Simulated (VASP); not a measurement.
Runs of VASP 6.6.1 on Cr. The structure is that of space group P6_3/mmc (No. 194), or close to it. The cells are those of the table. This isn't the form of Cr at room conditions, which is bcc.

```tsv
cell	gap on the mesh (eV)	pressure (GPa)
a = 2.668, b = 2.668, c = 4.335 Å, angles 90.0, 90.0, 120.0°, 2 atoms	none	(a)
a = 2.758, b = 2.758, c = 4.482 Å, angles 90.0, 90.0, 120.0°, 2 atoms	none	-42.5
a = 2.433, b = 2.433, c = 3.953 Å, angles 90.0, 90.0, 120.0°, 2 atoms	none	31.2
a = 2.868, b = 2.868, c = 4.660 Å, angles 90.0, 90.0, 120.0°, 2 atoms	none	-46.4
a = 2.620, b = 2.620, c = 4.258 Å, angles 90.0, 90.0, 120.0°, 2 atoms	none	(b)
```

Alike in all rows: task single point; level LDA; potentials or basis VASP PAW LDA potentials, release 64 (Cr_pv); no spin polarisation; k mesh 12 × 12 × 7; cutoff (eV) 520; smearing fermi-dirac 0.03 eV.

Task: Fill in the values left out.

Result: (a) -34.2; (b) -27.1.

Caveats: the run has no spin polarisation; the cell stands under tension (at least some runs); the cell stands under pressure (at least some runs).

A gap of «none» marks levels without a gap at the run's occupations.

Run times: 5 timed runs behind this (LDA single point; inputs of 2 atoms) took 11 to 16 s of wall time each (median 12 s), on one MPI rank of Intel Xeon 6975P-C (Granite Rapids). Launch command: `mpirun -np 1 vasp_std > vasp.out`. The hosts were shared with other jobs.
